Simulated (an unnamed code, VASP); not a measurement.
Two plane-wave programs on BiTe3

```
CELL_PARAMETERS angstrom
2.16698 1.25111 8.22599
-2.16698 1.25111 8.22599
0.00000 -2.50221 8.22599
ATOMIC_POSITIONS crystal
Bi 0.60738 0.60738 0.60738
Te 0.77609 0.77609 0.77609
Te 0.02256 0.02256 0.02256
Te 0.19547 0.19547 0.19547
```

Alike in both runs: task single point; functional PBE-based screened hybrid with a share of 0.15 of exact exchange and HFSCREEN = 0.3; k mesh 6 × 6 × 6; occupations gaussian, width 0.05 eV; no spin polarisation.

|  | VASP | unnamed code |
| --- | --- | --- |
| version | VASP 6.6.1 | unnamed code |
| potentials or method | VASP PAW PBE potentials, release 64 (Bi_d, Te), cutoff 400 eV | scalar-relativistic, plane waves, PAW |
| valence electrons in the cell | 33 | 63 |

The unnamed code gave:

| Property | Result |
| --- | --- |
| gap on the k mesh at the Fermi level (eV) | none |
| pressure (GPa) | -0.9 |
| traceless stress, the component that is largest in VASP (GPa) | -0.12 |
| rms of the force components (eV/Å) | 0.016 |

Task: Which values does VASP return?

Result: gap on the k mesh at the Fermi level (eV): none; pressure (GPa): -1.1; traceless stress, the component that is largest in VASP (GPa): -0.17; rms of the force components (eV/Å): 0.008.

VASP's potentials were made for PBE, not for PBE-based screened hybrid. Atom by atom the forces differ by 0.009 eV/Å (rms over components). A gap of «none» marks a metal or a gap that the smearing closes. VASP's potentials hold 33 valence electrons a cell and the unnamed code's 63, so a difference there can come from the potentials and not from the codes. The unnamed code's warnings: filled band counts differ across k points, stress exchange threshold loose, stress scf threshold loose.

Neither program's run includes spin-orbit coupling.

Time and hardware:

- unnamed code: 150 s of wall time on 4 threads of an Arm Neoverse V1, started by `dft run input.yaml --threads 4 --pin off --max-ram 8192MiB --backend cpu --events-out ev --progress --plain --runs-dir out`.

Each run was timed once on a host shared with other jobs, which can slow it. A run may also have computed things that aren't shown. The unnamed code was a development build. These times show the scale of the cost.
